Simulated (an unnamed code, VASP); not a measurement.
## Al2Cl: VASP beside the unnamed code

```
CELL_PARAMETERS angstrom
0.00000 3.45949 3.45949
3.45949 0.00000 3.45949
3.45949 3.45949 0.00000
ATOMIC_POSITIONS crystal
Al 0.25000 0.25000 0.25000
Al 0.75000 0.75000 0.75000
Cl 0.00000 0.00000 0.00000
```

Change from the starting cell: species swapped into the TbH2 type (Fm-3m, No. 225).

Alike in both runs: functional PBE; k mesh 6 × 6 × 6; occupations gaussian, width 0.1 eV; no spin polarisation.

The unnamed code relaxed the structure, and its values are those at the end. VASP's run is a single point on that final structure, the one shown.

|  | VASP | unnamed code |
| --- | --- | --- |
| version | VASP 6.6.1 | unnamed code |
| potentials or method | VASP PAW PBE potentials, release 64 (Al, Cl), cutoff 500 eV | scalar-relativistic, plane waves, PAW |
| valence electrons in the cell | 13 | 13 |

The unnamed code gave:

| Item | Value |
| --- | --- |
| gap on the k mesh at the Fermi level (eV) | none |
| pressure (GPa) | 0.3 |

Problem. What did VASP give for the same quantities?

Solution. gap on the k mesh at the Fermi level (eV): none; pressure (GPa): 0.2.

A gap of «none» marks a metal or a gap that the smearing closes.

How long it took:

|  | VASP | unnamed code |
| --- | --- | --- |
| wall time | not given | 5.4 s |
| run on | 1 core | 1 thread |
| processor | AMD EPYC 7R43 (Zen 3) | Arm Neoverse V1 |
| launch command | `mpirun -np 1 vasp_std > vasp.out` | `dft run input.yaml --threads 1 --pin off --max-ram 2048MiB --backend cpu --events-out ev --progress --plain --runs-dir out` |

Each run was timed once on a host shared with other jobs, which can slow it. The unnamed code's time covers its whole relaxation, of 6 steps. The unnamed code was a development build.
